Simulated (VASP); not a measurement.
A run of VASP 6.6.1:

Contents of INCAR:

```
PREC     = Accurate       # precision mode
ENCUT    = 500            # plane-wave cutoff, eV
EDIFF    = 1E-6           # SCF threshold, eV
ISMEAR   = -1             # smearing method
SIGMA    = 0.05           # smearing width, eV
LREAL    = False          # projectors in reciprocal space
LASPH    = True           # aspherical terms in the spheres
NELM     = 120            # most SCF steps
ALGO     = Normal         # electronic algorithm
ISIF     = 2              # what is computed and relaxed
LWAVE    = False          # write WAVECAR
LCHARG   = True           # write CHGCAR
GGA      = PE             # functional
LELF     = True           # ELF
LVHAR    = True         
NBANDS   = 16             # bands
GGA_COMPAT= False
```

File KPOINTS:

```
Automatic mesh
0
Gamma
  14 14 14
```

File POSCAR:

```
Ir
1.0
    0.0000000000      2.7836296924      2.7836296924
    2.7836296924      0.0000000000      2.7836296924
    2.7836296924      2.7836296924      0.0000000000
Ir
2
Direct
    1.0000000000      1.0000000000      1.0000000000
    0.2500000000      0.2500000000      0.2500000000
```

Potentials or basis: VASP PAW PBE potentials, release 64 (Ir).

Launch:

```sh
$ cat potpaw_PBE.64/Ir/POTCAR > POTCAR
$ mpirun -np 1 vasp_std > vasp.out
```

Hardware: 1 thread of Intel(R) Xeon(R) Processor (Emerald Rapids), on a shared host.

Task: Estimate the wall time of this run.

Result: Run time: 82 s on 1 thread of Intel(R) Xeon(R) Processor (Emerald Rapids) (shared host), peak memory 0.21 GiB. Counts: scf iterations 12, k points 104.
